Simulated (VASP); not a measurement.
Crystal: CuO.

```
Cu O
1.0
     2.34465   -1.71340    0.00000
     2.34465    1.71340    0.00000
    -0.86055    0.00000    5.05944
Cu O
2 2
Direct
  0.00320 0.49680 0.00000
  0.49680 0.00320 0.50000
  0.57140 0.40560 0.25370
  0.40560 0.57140 0.75370
```

- Program: VASP 6.6.1
- Task: relaxation of cell and atoms
- Functional: PBE
- Potentials or basis: VASP PAW PBE potentials, release 64 (Cu, O)
- Cutoff: 600 eV
- k mesh: 10 × 10 × 5
- Occupations: fermi-dirac, width 0.05 eV
- Spin: no spin polarisation
- Hubbard terms: Cu d U = 4.5 eV

At the start: pressure 2.9 GPa; volume 10.16 Å³/atom.

Q: How do energy, volume and symmetry change on relaxing?

A: Over 37 steps the energy falls by 36.5 meV/atom and the volume is 11.02 Å³/atom (+8.4 %); space group Cc (No. 9, to 0.1 Å) before, Cccm (No. 66, to 0.1 Å).

The path:
| step | energy change (eV) | largest force (eV/Å) | pressure (GPa) | volume (Å³) |
| --- | --- | --- | --- | --- |
| 1 | 0.0000 | 0.7161 | 2.85 | 40.65 |
| 2 | -0.0495 | 0.2059 | -1.55 | 41.72 |
| 3 | -0.0499 | 0.2037 | -1.22 | 41.62 |
| 4 | -0.0579 | 0.1489 | 0.71 | 41.27 |
| 5 | -0.0584 | 0.1462 | 1.42 | 41.17 |
| 6 | -0.0660 | 0.1186 | 1.14 | 41.41 |
| 7 | -0.0817 | 0.0406 | 0.62 | 42.11 |
| 8 | -0.0803 | 0.1610 | -0.13 | 43.46 |
| 9 | -0.0865 | 0.0730 | 0.35 | 42.72 |
| 10 | -0.0960 | 0.0598 | -0.41 | 43.09 |
| 11 | -0.1112 | 0.0691 | -2.15 | 44.00 |
| 12 | -0.1027 | 0.1548 | -5.67 | 45.69 |
| 13 | -0.1143 | 0.0838 | -2.92 | 44.41 |
| 14 | -0.1231 | 0.0864 | -2.31 | 44.28 |
| 15 | -0.1355 | 0.0968 | -0.72 | 43.99 |
| 16 | -0.1355 | 0.1438 | 2.15 | 43.30 |
| 17 | -0.1395 | 0.1182 | 0.93 | 43.61 |
| 18 | -0.1415 | 0.0819 | 0.34 | 43.77 |
| 19 | -0.1421 | 0.0625 | 0.14 | 43.89 |
| 20 | -0.1421 | 0.0588 | -0.01 | 43.94 |
| 21 | -0.1428 | 0.0368 | 0.01 | 43.96 |
| 22 | -0.1434 | 0.0157 | 0.06 | 44.01 |
| 23 | -0.1436 | 0.0117 | 0.01 | 44.04 |
| 24 | -0.1439 | 0.0344 | -0.23 | 44.14 |
| 25 | -0.1441 | 0.0320 | -0.23 | 44.12 |
| 26 | -0.1446 | 0.0291 | -0.02 | 44.05 |
| 27 | -0.1446 | 0.0504 | 0.58 | 43.93 |
| 28 | -0.1448 | 0.0369 | 0.39 | 43.99 |
| 29 | -0.1449 | 0.0390 | 0.29 | 44.01 |
| 30 | -0.1453 | 0.0442 | 0.15 | 44.06 |
| 31 | -0.1455 | 0.0556 | -0.29 | 44.16 |
| 32 | -0.1455 | 0.0505 | -0.26 | 44.13 |
| 33 | -0.1458 | 0.0357 | -0.18 | 44.09 |
| 34 | -0.1460 | 0.0164 | -0.08 | 44.05 |
| 35 | -0.1460 | 0.0132 | 0.03 | 44.04 |
| 36 | -0.1460 | 0.0102 | 0.01 | 44.05 |
| 37 | -0.1461 | 0.0050 | -0.08 | 44.06 |

Final structure:
```
Cu O
1.0
     2.13934   -1.99455    0.16013
     2.13934    1.99455    0.16013
    -0.43230    0.00000    5.13104
Cu O
2 2
Direct
  0.99416 0.49445 0.00187
  0.49445 0.99416 0.50187
  0.49685 0.49153 0.25183
  0.49153 0.49685 0.75183
```

Caveat: U without spin polarisation on a metal has little footing.

The PBE+U cell relaxation behind this (4 atoms in its input) took 46 min of wall time on one MPI rank of Intel Xeon 6975P-C. Command: `mpirun -np 1 vasp_std > vasp.out`. The host was shared with other jobs, which can slow a run.
